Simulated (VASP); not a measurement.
A run of VASP 6.6.1 is set up as follows.

The input INCAR:

```
  ALGO = Normal
  DIPOL = 0.5 0.5 0.418
  EDIFF = 1E-6
  ENCUT = 400
  GGA = PE
  GGA_COMPAT = F
  IDIPOL = 3
  ISIF = 2
  ISMEAR = 0
  IVDW = 12
  LASPH = T
  LCHARG = F
  LDIPOL = T
  LREAL = F
  LWAVE = F
  NBANDS = 43
  NELM = 120
  NELMDL = -8
  PREC = Accurate
  SIGMA = 0.04
```

Contents of KPOINTS:

```
k-points
0
Gamma
  6 6 1
```

POSCAR

```
PtSe2
1.0
    5.5563566622      3.2079640582      0.0000000000
   -5.5563566622      3.2079640582      0.0000000000
    0.0000000000      0.0000000000     20.8200000000
Se Pt
6 3
Direct
    0.3333330000      0.3333330000      0.3545123850
    0.6655739566      0.9987446016      0.3544138067
   -0.0005026004      0.6653901395      0.3545734390
    0.3319553827      0.9993967073      0.4818212789
    0.6670419369      0.6661629767      0.4814743165
   -0.0008514077      0.3319073688      0.4816273084
   -0.0003976195     -0.0007556470      0.4179249519
    0.3327849029      0.6660375900      0.4183963922
    0.6659426290      0.3321782115      0.4182020075
```

Potentials or basis: VASP PAW PBE potentials, release 64 (Se, Pt).

Run with:

```bash
$ cat potpaw_PBE.64/Se/POTCAR potpaw_PBE.64/Pt/POTCAR > POTCAR
$ mpirun -np 1 vasp_std > vasp.out
```

Task: What does it give for the band gap on the k mesh?

Result: 1.44 eV.

Task: Estimate the largest force.

Result: 0.076 eV/Å.

Forces on the atoms (eV/Å):
```
Se  -0.002 -0.009 -0.013
Se  -0.006  0.003  0.000
Se   0.005  0.003 -0.023
Se   0.026  0.013  0.022
Se  -0.018 -0.014  0.072
Se   0.001  0.005  0.049
Pt  -0.014 -0.006 -0.017
Pt   0.014 -0.007 -0.052
Pt  -0.005  0.011 -0.039
```

Caveat: spin-orbit coupling is left out, which moves the levels of the heavy elements.

The PBE+D3(BJ) single point behind this (9 atoms in its input) took 26 min (wall time) on one MPI rank of Intel Xeon 8259CL. The host was shared with other jobs.
